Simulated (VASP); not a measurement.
# GaAs (F-43m) in VASP: relaxation of cell and atoms with PBE

Aim: the relaxation of cell and atoms of GaAs with PBE.

Everything below comes from runs of VASP 6.6.1. Logs are shortened: lines on timing, memory, paths and dates and some standing lists are left out, and cuts for length are marked.

## (1) The cell of the first run

The structure is cubic, space group F-43m (No. 216). The conventional cell has a = 5.654 Å, b = 5.654 Å, c = 5.654 Å, α = 90.00°, β = 90.00°, γ = 90.00°. Ga (site symmetry -43m) has 4 As at 2.45 Å within 3.2 Å. Within 3.2 Å of As (site symmetry -43m) lie 4 Ga at 2.45 Å.

## (2) Relaxation of cell and atoms, PBE

Contents of INCAR:

```
  PREC = Accurate
  ENCUT = 500
  EDIFF = 1E-7
  ISMEAR = 0
  SIGMA = 0.01
  LREAL = False
  LASPH = True
  NELM = 120
  ALGO = Normal
  ISIF = 3
  LWAVE = False
  LCHARG = False
  GGA = PE
  IBRION = 2
  NSW = 80
  EDIFFG = -0.03
  GGA_COMPAT = False
  NELMIN = 4
```

Contents of KPOINTS:

```
regular mesh
0
Gamma
  6 6 6
```

Contents of POSCAR:

```
GaAs
1.0
    0.0000000000      2.8268500000      2.8268500000
    2.8268500000      0.0000000000      2.8268500000
    2.8268500000      2.8268500000      0.0000000000
Ga As
1 1
Direct
    0.0000000000      0.0000000000      0.0000000000
    0.2500000000      0.2500000000      0.2500000000
```

Potentials or basis: VASP PAW PBE potentials, release 64 (Ga_d, As).

Command:

```sh
$ cat potpaw_PBE.64/Ga_d/POTCAR potpaw_PBE.64/As/POTCAR > POTCAR
$ mpirun -np 1 vasp_std > vasp.out
```

OUTCAR:

```text
PREC = Accurate
   ENCUT = 500
   EDIFF = 1E-7
   ISMEAR = 0
   LREAL = False
   LASPH = True
   NELM = 120
   ISIF = 3
   GGA = PE
   IBRION = 2
   NSW = 80
   EDIFFG = -0.03
   NELMIN = 4

 ion  position               nearest neighbor table
   1  0.000  0.000  0.000-   2 2.45   2 2.45   2 2.45   2 2.45
   2  0.250  0.250  0.250-   1 2.45   1 2.45   1 2.45   1 2.45

  LATTYP: Found a face centered cubic cell.
 ALAT       =     5.6537000000

  Lattice vectors:

 A1 = (   0.0000000000,   2.8268500000,   2.8268500000)
 A2 = (   2.8268500000,   0.0000000000,   2.8268500000)
 A3 = (   2.8268500000,   2.8268500000,   0.0000000000)

Analysis of symmetry for initial positions (statically):
=====================================================================
 Subroutine PRICEL returns:
 Original cell was already a primitive cell.

 Routine SETGRP: Setting up the symmetry group for a
 face centered cubic supercell.

 Subroutine GETGRP returns: Found 24 space group operations
 (whereof 24 operations were pure point group operations)
 out of a pool of 48 trial point group operations.

The static configuration has the point symmetry T_d .

Analysis of symmetry for dynamics (positions and initial velocities):
=====================================================================
 Subroutine PRICEL returns:
 Original cell was already a primitive cell.

 Routine SETGRP: Setting up the symmetry group for a
 face centered cubic supercell.

 Subroutine GETGRP returns: Found 24 space group operations
 (whereof 24 operations were pure point group operations)
 out of a pool of 48 trial point group operations.

The dynamic configuration has the point symmetry T_d .

 Subroutine INISYM returns: Found 24 space group operations
 (whereof 24 operations are pure point group operations),
 and found     1 'primitive' translations

----------------------------------------------------------------------------------------

                                     Primitive cell

  volume of cell :      45.1792

  direct lattice vectors                    reciprocal lattice vectors
     0.000000000  2.826850000  2.826850000    -0.176875321  0.176875321  0.176875321
     2.826850000  0.000000000  2.826850000     0.176875321 -0.176875321  0.176875321
     2.826850000  2.826850000  0.000000000     0.176875321  0.176875321 -0.176875321

  length of vectors
     3.997769609  3.997769609  3.997769609     0.306357042  0.306357042  0.306357042

  position of ions in fractional coordinates (direct lattice)
     0.000000000  0.000000000  0.000000000
     0.250000000  0.250000000  0.250000000

  ion indices of the primitive-cell ions
   primitive index   ion index
                 1           1
                 2           2

----------------------------------------------------------------------------------------

 KPOINTS: regular mesh

Automatic generation of k-mesh.
 Grid dimensions read from file:
 generate k-points for:    6    6    6

 Generating k-lattice:

  Cartesian coordinates                     Fractional coordinates (reciprocal lattice)
    -0.029479220  0.029479220  0.029479220     0.166666667  0.000000000  0.000000000
     0.029479220 -0.029479220  0.029479220     0.000000000  0.166666667  0.000000000
     0.029479220  0.029479220 -0.029479220     0.000000000  0.000000000  0.166666667

  Length of vectors
     0.051059507  0.051059507  0.051059507

  Shift w.r.t. Gamma in fractional coordinates (k-lattice)
     0.000000000  0.000000000  0.000000000

 Subroutine IBZKPT returns following result:
 ===========================================

 Found     16 irreducible k-points:

 Following reciprocal coordinates:
            Coordinates               Weight
  0.000000  0.000000  0.000000      1.000000
  0.166667  0.000000  0.000000      8.000000
  0.333333  0.000000  0.000000      8.000000
  0.500000  0.000000  0.000000      4.000000
  0.166667  0.166667  0.000000      6.000000
  0.333333  0.166667  0.000000     24.000000
[... 8 lines left out ...]
 -0.333333  0.333333  0.166667     24.000000
 -0.333333  0.500000  0.166667     12.000000
   k-points           NKPTS =     16   k-points in BZ     NKDIM =     16   number of bands    NBANDS=     13
   number of dos      NEDOS =    301   number of ions     NIONS =      2
   total plane-waves  NPLWV =  27000
   dimension x,y,z NGX =    30 NGY =   30 NGZ =   30
   dimension x,y,z NGXF=    60 NGYF=   60 NGZF=   60
   ions per type =               1   1
   NGX,Y,Z   is equivalent  to a cutoff of  12.48, 12.48, 12.48 a.u.
   NGXF,Y,Z  is equivalent  to a cutoff of  24.95, 24.95, 24.95 a.u.
 SYSTEM =  unknown system
   PREC   = accura    normal or accurate (medium, high low for compatibility)
   ISTART =      0    job   : 0-new  1-cont  2-samecut
   ICHARG =      2    charge: 1-file 2-atom 10-const
   ISPIN  =      1    spin polarized calculation?
   LNONCOLLINEAR =      F non collinear calculations
   LSORBIT =      F    spin-orbit coupling
   LASPH  =      T    aspherical Exc in radial PAW
   ENCUT  =  500.0 eV  36.75 Ry    6.06 a.u.   7.29  7.29  7.29*2*pi/ulx,y,z
   NELM   =    120;   NELMIN=  4; NELMDL= -5     # of ELM steps
   EDIFF  = 0.1E-06   stopping-criterion for ELM
   LREAL  =      F    real-space projection
   EDIFFG = -.3E-01   stopping-criterion for IOM
   NSW    =     80    number of steps for IOM
   IBRION =      2    ionic relax: 0-MD 1-quasi-New 2-CG
   NFREE  =      1    steps in history (QN), initial steepest desc. (CG)
   ISIF   =      3    stress and relaxation
   ISYM   =      2    0-nonsym 1-usesym 2-fastsym
   POTIM  = 0.5000    time-step for ionic-motion
   TEBEG  =    0.0;   TEEND  =   0.0 temperature during run
   PSTRESS=    0.0 pullay stress
   NELECT =      18.0000    total number of electrons
   NUPDOWN=      -1.0000    fix difference up-down
   EMIN   =  10.00;   EMAX   =-10.00  energy-range for DOS
   EFERMI =   0.00;   METHOD = LEGACY
   ISMEAR =     0;   SIGMA  =   0.01  broadening in eV -4-tet -1-fermi 0-gaus
   EFERMI_NEDOS =   21; number of points for ismear=-14 and -15
   IALGO  =     38    algorithm
   IMIX   =      4    mixing-type and parameters
     AMIX     =   0.40;   BMIX     =  1.00
     AMIX_MAG =   1.60;   BMIX_MAG =  1.00
  volume/ion in A,a.u.               =      22.59       152.44
  Fermi-wavevector in a.u.,A,eV,Ry     =   1.204628  2.276417 19.743799  1.451128
  Thomas-Fermi vector in A             =   2.340347
   LORBIT       =      0    0 simple, 1 ext, 2 COOP (PROOUT), +10 PAW based schemes
   GGA     = PE    functional components
   LHFCALC =     F    Hartree Fock is set to
   AEXX    =    0.0000 exact exchange contribution
   IVDW    =     0    specifies the selected vdW correction
   LEPSILON=     F    determine dielectric tensor
   LRPA    =     F    only Hartree local field effects (RPA)
 conjugate gradient relaxation of ions
 non-spin polarized calculation
 Gauss-broadening in eV      SIGMA  =   0.01
  energy-cutoff  :      500.00
  volume of cell :       45.18
 maximum number of plane-waves:      1167
 NGX is ok and might be reduce to    30

--------------------------------------- Ionic step        1  -------------------------------------------

 number of electron      17.9999995 magnetization

 Free energy of the ion-electron system (eV)
  ---------------------------------------------------
  ext. energy  EPLUGINS =         0.00000000
  ---------------------------------------------------
  free energy    TOTEN  =        -8.22690914 eV

  energy without entropy =       -8.22690914  energy(sigma->0) =       -8.22690914

------------------------ aborting loop because EDIFF is reached ----------------------------------------

  FORCE on cell =-STRESS in cart. coord.  units (eV):
  Direction    XX          YY          ZZ          XY          YZ          ZX
  --------------------------------------------------------------------------------------
  -------------------------------------------------------------------------------------
  Total        0.9720113      0.9720113      0.9720113      0.0000000     -0.0000000     -0.0000000
  in kB       34.4701850     34.4701850     34.4701850      0.0000000     -0.0000000     -0.0000000
  external PRESSURE =      34.4701850 kB  Pullay stress =       0.0000000 kB

 VOLUME and BASIS-vectors are now :
 -----------------------------------------------------------------------------
  energy-cutoff  :      500.00
  volume of cell :       45.18
      direct lattice vectors                 reciprocal lattice vectors
     0.000000000  2.826850000  2.826850000    -0.176875321  0.176875321  0.176875321
     2.826850000  0.000000000  2.826850000     0.176875321 -0.176875321  0.176875321
     2.826850000  2.826850000  0.000000000     0.176875321  0.176875321 -0.176875321
[... 37 lines left out ...]
 POSITION                                       TOTAL-FORCE (eV/Angst)
 -----------------------------------------------------------------------------------
      5.78626      5.78626      5.78626        -0.000000     -0.000000     -0.000000
      1.44656      1.44656      1.44656         0.000000      0.000000      0.000000
 -----------------------------------------------------------------------------------
    total drift:                                0.000000      0.000000      0.000000

  FREE ENERGIE OF THE ION-ELECTRON SYSTEM (eV)
  ---------------------------------------------------
  free  energy   TOTEN  =        -8.2471461289 eV

  energy  without entropy=       -8.2470720419  energy(sigma->0) =       -8.24710909

--------------------------------------- Ionic step        3  -------------------------------------------

 number of electron      17.9999988 magnetization

 Free energy of the ion-electron system (eV)
  ---------------------------------------------------
  ext. energy  EPLUGINS =         0.00000000
  ---------------------------------------------------
  free energy    TOTEN  =        -8.25058214 eV

  energy without entropy =       -8.25058214  energy(sigma->0) =       -8.25058214

 E-fermi :   3.5914     XC(G=0):  -9.3599

 val. band max:        3.4840149267   @ k =   0.0000   0.0000   0.0000
 cond. band min:       3.6312937299   @ k =   0.0000   0.0000   0.0000
 fundamental gap:      0.1472788032
 Fermi energy:         3.5913739951

 k-point     1 :       0.0000    0.0000    0.0000
  band No.  band energies     occupation
      1     -11.2544      2.00000
      2     -11.2544      2.00000
      3     -11.2544      2.00000
      4     -11.1870      2.00000
      5     -11.1870      2.00000
      6      -8.8944      2.00000
      7       3.4840      2.00000
      8       3.4840      2.00000
      9       3.4840      2.00000
     10       3.6313      0.00000
     11       7.1918      0.00000
     12       7.1918      0.00000
     13       7.1918      0.00000

 k-point     2 :       0.1667    0.0000    0.0000
  band No.  band energies     occupation
      1     -11.2719      2.00000
      2     -11.2494      2.00000
      3     -11.2494      2.00000
      4     -11.1871      2.00000
      5     -11.1871      2.00000
      6      -8.5973      2.00000
      7       0.7795      2.00000
      8       3.1309      2.00000
      9       3.1309      2.00000
     10       4.9101      0.00000
     11       7.7074      0.00000
[... 246 lines left out ...]
 POSITION                                       TOTAL-FORCE (eV/Angst)
 -----------------------------------------------------------------------------------
      0.00000      0.00000      0.00000        -0.000000      0.000000      0.000000
      1.43718      1.43718      1.43718         0.000000     -0.000000     -0.000000
 -----------------------------------------------------------------------------------
    total drift:                                0.000000      0.000000      0.000000

  FREE ENERGIE OF THE ION-ELECTRON SYSTEM (eV)
  ---------------------------------------------------
  free  energy   TOTEN  =        -8.2505821384 eV

  energy  without entropy=       -8.2505821384  energy(sigma->0) =       -8.25058214

 reached required accuracy - stopping structural energy minimisation
```

Wall time 33 s (1 thread of Intel Xeon (Emerald Rapids), shared host); peak memory 0.17 GiB.

What came out:

- Free energy: -8.2506 eV
- Relaxed volume: 23.75 Å³/atom
- Relaxed cell: a = 4.065 Å, b = 4.065 Å, c = 4.065 Å, α = 60.00°, β = 60.00°, γ = 60.00°
- Space group after relaxing (to 0.1 Å): F-43m (No. 216)
- Energy gained by relaxing: 11.8 meV/atom
- Ionic steps: 3
- Pressure after relaxing: 0.0 GPa
- Band gap on the k mesh: 0.15 eV

The path:
```csv
step,energy change (eV),largest force (eV/Å),pressure (GPa),volume (Å³)
1,0.0000,0.0000,3.45,45.18
2,-0.0202,0.0000,-1.04,48.43
3,-0.0237,0.0000,-0.02,47.50
```

Final structure:
```
CELL_PARAMETERS angstrom
0.00000 2.87435 2.87435
2.87435 0.00000 2.87435
2.87435 2.87435 0.00000
ATOMIC_POSITIONS crystal
Ga 0.00000 0.00000 0.00000
As 0.25000 0.25000 0.25000
```

Caveat: semilocal functionals underestimate gaps, and a narrow one can read as zero.
